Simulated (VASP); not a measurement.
CdTe:

```xyz
2
Lattice="0.0000 3.2500 3.2500 3.2500 0.0000 3.2500 3.2500 3.2500 0.0000" Properties=species:S:1:pos:R:3 pbc="T T T"
Cd    0.0000    0.0000    0.0000
Te    1.6250    1.6250    1.6250
```

* Program: VASP 6.6.1
* Task: relaxation of cell and atoms
* Functional: PBE
* Potentials or basis: VASP PAW PBE potentials, release 64 (Cd, Te)
* Cutoff: 500 eV
* k mesh: 8 × 8 × 8
* Occupations: gaussian, width 0.02 eV
* Spin: no spin polarisation

At the start: pressure 2.3 GPa; volume 34.33 Å³/atom.

Q: How do energy, volume and symmetry change on relaxing?

A: Over 3 steps the energy falls by 13.5 meV/atom and the volume is 36.32 Å³/atom (+5.8 %); space group F-43m (No. 216, to 0.1 Å) before and after.

The path:
```tsv
step	energy change (eV)	largest force (eV/Å)	pressure (GPa)	volume (Å³)
1	0.0000	0.0000	2.29	68.66
2	-0.0256	0.0000	-0.47	73.65
3	-0.0271	0.0000	0.01	72.64
```

Final structure:
```cif
data_structure
_symmetry_space_group_name_H-M 'P 1'
_symmetry_Int_Tables_number 1
_cell_length_a 4.6834
_cell_length_b 4.6834
_cell_length_c 4.6834
_cell_angle_alpha 60.000
_cell_angle_beta 60.000
_cell_angle_gamma 60.000
_cell_volume 72.64
loop_
_atom_site_label
_atom_site_type_symbol
_atom_site_fract_x
_atom_site_fract_y
_atom_site_fract_z
_atom_site_occupancy
Cd1 Cd 0.00000 0.00000 0.00000 1
Te1 Te 0.25000 0.25000 0.25000 1
```

The PBE cell relaxation behind this (2 atoms in its input) took 2.1 min of wall time on one MPI rank of Intel Xeon 8481C. The command was `mpirun -np 1 vasp_std > vasp.out`. The host was shared, so the time is rough.
